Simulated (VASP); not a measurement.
**Cu: single point with r2SCAN**

The system is Cu.

```
Cu
1.0
     0.00000    1.86173    1.80750
     1.86173    0.00000    1.80750
     1.86173    1.86173    0.00000
Cu
1
Direct
  0.00000 0.00000 0.00000
```

This cell differs from its parent crystal: strain +0.030 along x and y, +0.000 along z.

```
Program             : VASP 6.6.1
Task                : single point
Functional          : r2SCAN
Potentials or basis : VASP PAW PBE potentials, release 64 (Cu)
Cutoff              : 520 eV
k mesh              : 22 × 22 × 22
Occupations         : gaussian, width 0.15 eV
Spin                : no spin polarisation
```

- Pressure: -11.2 GPa
- Band gap on the k mesh: zero (an odd number of electrons rules out a gap without spin polarisation)

Stress tensor (GPa, compression positive):
```
-11.65   0.00   0.00
  0.00 -11.65   0.00
  0.00   0.00 -10.35
```

Levels at points of the mesh, in eV from the Fermi level:
| k point | band 2 | band 3 | band 4 | band 5 | band 6 | band 7 | band 8 | band 9 | band 10 | band 11 |
| --- | --- | --- | --- | --- | --- | --- | --- | --- | --- | --- |
| (0.00, 0.00, 0.00) | -2.99 | -2.99 | -2.86 | -2.27 | -2.15 | 22.91 | 25.44 | 25.44 | 25.53 | 27.79 |
| (0.50, 0.00, 0.00) | -3.06 | -2.92 | -1.70 | -1.64 | -0.86 | 3.69 | 21.20 | 21.73 | 22.96 | 24.81 |
| (0.50, 0.50, 0.00) | -4.28 | -1.70 | -1.52 | -1.52 | 2.07 | 7.56 | 12.83 | 12.83 | 17.12 | 19.73 |
| (0.50, 0.00, 0.50) | -4.26 | -1.70 | -1.57 | -1.49 | 1.43 | 6.78 | 13.52 | 13.57 | 17.72 | 20.41 |

It took 4.8 min on 1 thread of Intel(R) Xeon(R) Platinum 8488C (Sapphire Rapids), on a shared host, peak memory 0.23 GiB.

Caveat: the cell differs from its parent crystal (strain +0.030 along x and y, +0.000 along z); the cell stands under tension; the PAW data sets were made with another functional, which shifts forces and pressure a little.
